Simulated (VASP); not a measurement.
Wanted: the native input for a VASP 6.6.1 run.

```yaml
Task: single point
Functional: LDA
Potentials_or_basis: VASP PAW LDA potentials, release 64 (Cr_pv, N)
Cutoff: 600 eV
k_mesh: 7 × 7 × 7
Occupations: gaussian, width 0.05 eV
Spin: collinear spin
Starting_moments: "[3.09, 3.09, -0.09, -0.09] μB"
Fixed_moment: 6.6 μB
Hubbard_terms: Cr d U = 1.0 eV
Dipole_correction: no
Further_INCAR_settings: ALGO = Normal; EDIFF = 1e-06; NBANDS = 29
```

The structure of CrN lies in POSCAR:

```
CrN
1.0
    2.8962474700      0.0000000000      0.0000000000
   -1.4481237300      2.5082238800      2.8265940400
    0.0000000000      0.0000000000      5.6531880800
Cr N
2 2
Direct
    0.0000000000      0.0000000000      0.0000000000
    0.0000000000      0.0000000000      0.5000000000
    0.6666666667      0.3333333333      0.0833333333
    0.6666666667      0.3333333333      0.5833333333
```

One way to write it, as run:

INCAR

```
SYSTEM = CrN
PREC = Accurate
ENCUT = 600
EDIFF = 1E-6
ISMEAR = 0
SIGMA = 0.05
LREAL = .FALSE.
LASPH = .TRUE.
NELM = 200
ALGO = Normal
ISIF = 2
LWAVE = .FALSE.
LCHARG = .TRUE.
ISPIN = 2
MAGMOM = 3.09 3.09 -0.09 -0.09
LORBIT = 11
NUPDOWN = 6.6
LMAXMIX = 4
LDAU = .TRUE.
LDAUTYPE = 2
LDAUL = 2 -1
LDAUU = 1 0
LDAUJ = 0 0
LDAUPRINT = 1
GGA = CA
LELF = .TRUE.
LVHAR = .TRUE.
NBANDS = 29
GGA_COMPAT = .FALSE.
```

KPOINTS

```
regular mesh
0
G
  7 7 7
  0 0 0
```

Potentials or basis: VASP PAW LDA potentials, release 64 (Cr_pv, N).

Launch:

```console
$ cat potpaw_LDA.64/Cr_pv/POTCAR potpaw_LDA.64/N/POTCAR > POTCAR
$ mpirun -np 1 vasp_std > vasp.out
```

It gave:

```yaml
Pressure: -21.2 GPa
Largest_force: 0.012 eV/Å
Net_moment: 6.60 μB per cell
Site_moments: Cr +3.15; N -0.07 μB
Valence_electrons_inside_the_program's_atomic_spheres: Cr 10.66; N 3.56
```

Caveat: the stress differs along the axes, from -33 to -15 GPa; the total moment is fixed, so each spin has its own Fermi level and the state may be an excited one.

Run time: 7 min on 1 thread of Oxide Virtual Turin-like Processor (shared host), peak memory 0.23 GiB.
